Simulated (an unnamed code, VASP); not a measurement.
# Two plane-wave programs on AlNi

```
Al Ni
1.0
     2.82076    0.00000    0.00000
     0.00000    2.82076    0.00000
     0.00000    0.00000    2.82076
Al Ni
1 1
Direct
  0.00000 0.00000 0.00000
  0.50000 0.50000 0.50000
```

Change from the starting cell: strain -0.025 along x and y, -0.025 along z, atoms carried along.

Alike in both runs: task single point; functional PBE; k mesh 20 × 20 × 20; occupations gaussian, width 0.15 eV; no spin polarisation.

|  | VASP | unnamed code |
| --- | --- | --- |
| version | VASP 6.6.1 | unnamed code |
| potentials or method | VASP PAW PBE potentials, release 64 (Al, Ni) | scalar-relativistic, plane waves, PAW |
| plane-wave cutoff (eV) | 520 | 420 |
| valence electrons in the cell | 13 | 21 |

```csv
,VASP,unnamed code,unnamed code less VASP
gap on the k mesh at the Fermi level (eV),none,none,-
pressure (GPa),14.3,14.3,+0.02
```

A gap of «none» marks a metal or a gap that the smearing closes. The functional is the same, so the differences come from potentials, cutoffs and numerics. VASP's potentials hold 13 valence electrons a cell and the unnamed code's 21, so a difference there can come from the potentials and not from the codes.

Time and hardware:

|  | VASP | unnamed code |
| --- | --- | --- |
| wall time | not given | 1.8 s |
| run on | 1 core | 2 threads |
| processor | Intel Xeon 8259CL | Arm Neoverse V2 |
| launch command | `mpirun -np 1 vasp_std > vasp.out` | `dft run input.yaml --threads 2 --pin off --max-ram 5120MiB --backend cpu --events-out ev --progress --plain --runs-dir out` |

Each time is that of a single run on a shared host, so it is rough. A time includes anything else that the run computed. The unnamed code was a development build. These times show the scale of the cost.
